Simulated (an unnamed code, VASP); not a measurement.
Nb4Ga: VASP beside the unnamed code

File INCAR:

```
SYSTEM = Nb4Ga
  PREC = Accurate
  ENCUT = 600
  EDIFF = 1E-6
  ISMEAR = 0
  SIGMA = 0.1
  LREAL = .False.
  LASPH = .True.
  NELM = 60
  ALGO = Fast
  ISIF = 3
  LWAVE = .False.
  LCHARG = .False.
  GGA = PE
  IBRION = 2
  NSW = 100
  EDIFFG = -0.01
```

The input KPOINTS:

```
regular mesh
0
Gamma
  10 10 10
  0 0 0
```

The input POSCAR:

```
Nb4Ga
1.0
   -2.9620577147      2.9620577147      2.9620577147
    2.9620577147     -2.9620577147      2.9620577147
    2.9620577147      2.9620577147     -2.9620577147
Nb Ga
4 1
Direct
    0.0000000000      0.0000000000      0.5000000000
    0.0000000000      0.5000000000      0.0000000000
    0.5000000000      0.0000000000      0.0000000000
    0.5000000000      0.5000000000      0.5000000000
    0.0000000000      0.0000000000      0.0000000000
```

Input for the unnamed code:

```yaml
crystal:
  lattice:
    - [-2.9620577147, 2.9620577147, 2.9620577147]
    - [2.9620577147, -2.9620577147, 2.9620577147]
    - [2.9620577147, 2.9620577147, -2.9620577147]
  atoms:
    - { symbol: Nb, position: [0.0, 0.0, 0.5] }
    - { symbol: Nb, position: [0.0, 0.5, 0.0] }
    - { symbol: Nb, position: [0.5, 0.0, 0.0] }
    - { symbol: Nb, position: [0.5, 0.5, 0.5] }
    - { symbol: Ga, position: [0.0, 0.0, 0.0] }
basis:
  ecutwfc: 420
kpoints:
  mp_grid: { grid: [10, 10, 10] }
hamiltonian:
  xc: pbe
scf:
  occupations: { method: gaussian, width: 0.1 }
output:
  forces: true
  stress: true
  eigenvalues: true
relax:
  adjacent_minimum: "off"
  f_tol: 0.01
  max_steps: 80
  cell: { stress_tol: 0.05 }
```

Change from the starting cell: species swapped into the MnGa4 type (Im-3m, No. 229).

Alike in both runs: task relaxation of cell and atoms; functional PBE; k mesh 10 × 10 × 10; occupations gaussian, width 0.1 eV; no spin polarisation.

|  | VASP | unnamed code |
| --- | --- | --- |
| version | VASP 6.6.1 | unnamed code |
| potentials or method | VASP PAW PBE potentials, release 64 (Nb_sv, Ga_d) | scalar-relativistic, plane waves, PAW |
| plane-wave cutoff (eV) | 600 | 420 |
| valence electrons in the cell | 65 | 65 |

```tsv
	VASP	unnamed code	unnamed code less VASP
gap on the k mesh at the Fermi level, each at its own relaxed structure (eV)	none	none	-
relaxed volume (Å³/atom)	20.70	20.73	+0.027
relaxed length of the cell vector where the two differ most in proportion (Å)	5.123	5.125	+0.0022
```

A gap of «none» marks a metal or a gap that the smearing closes.

Time and hardware:

|  | VASP | unnamed code |
| --- | --- | --- |
| wall time | not given | 46 s |
| run on | 1 core | 1 thread |
| processor | Intel Xeon Platinum 8559C (Emerald Rapids) | Arm Neoverse V1 |
| launch command | `mpirun -np 1 vasp_std > vasp.out` | `dft run input.yaml --threads 1 --pin off --max-ram 2048MiB --backend cpu --events-out ev --progress --plain --runs-dir out` |

Each time is that of a single run on a shared host, so it is rough. The unnamed code's time covers its whole relaxation, of 4 steps. The unnamed code was a development build.
